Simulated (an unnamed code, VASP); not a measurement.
**Be2ZnTe3 in VASP and in the unnamed code**

```
Be Zn Te
1.0
    -2.05601    2.05601    8.81640
     2.05601   -2.05601    8.81640
     2.05601    2.05601   -8.81640
Be Zn Te
2 1 3
Direct
  0.67120 0.67120 0.00000
  0.32880 0.32880 0.00000
  0.00000 0.00000 0.00000
  0.59356 0.09356 0.50000
  0.25000 0.75000 0.50000
  0.90644 0.40644 0.50000
```

Alike in both runs: functional PBE; k mesh 10 × 10 × 10; occupations gaussian, width 0.02 eV; no spin polarisation.

The unnamed code relaxed the structure, and its values are those at the end. VASP's run is a single point on that final structure, the one shown.

|  | VASP | unnamed code |
| --- | --- | --- |
| version | VASP 6.6.1 | unnamed code |
| potentials or method | VASP PAW PBE potentials, release 64 (Be, Zn, Te) | scalar-relativistic, plane waves, PAW |
| plane-wave cutoff (eV) | 520 | 420 |
| valence electrons in the cell | 34 | 64 |

```csv
,VASP,unnamed code,unnamed code less VASP
gap on the k mesh at the Fermi level (eV),1.98,1.99,+0.010
least direct gap on the mesh (eV),1.98,1.99,+0.010
pressure (GPa),0.1,0.0,-0.11
rms of the force components (eV/Å),0.004,0.004,+0.0002
```

With one functional, cell and mesh, what is left measures potentials, basis and numerics. VASP's potentials hold 34 valence electrons a cell and the unnamed code's 64, so a difference there can come from the potentials and not from the codes.

Spin-orbit coupling is off throughout.

Cost of the runs:

|  | VASP | unnamed code |
| --- | --- | --- |
| wall time | not given | 33 s |
| run on | 1 core | 4 threads |
| processor | Intel Xeon 8259CL | Arm Neoverse V2 |
| launch command | `mpirun -np 1 vasp_std > vasp.out` | `dft run input.yaml --threads 4 --pin off --max-ram 8192MiB --backend cpu --events-out ev --progress --plain --runs-dir out` |

Each run was timed once on a host shared with other jobs, which can slow it. The unnamed code's time covers its whole relaxation, of 2 steps. The unnamed code was a development build.
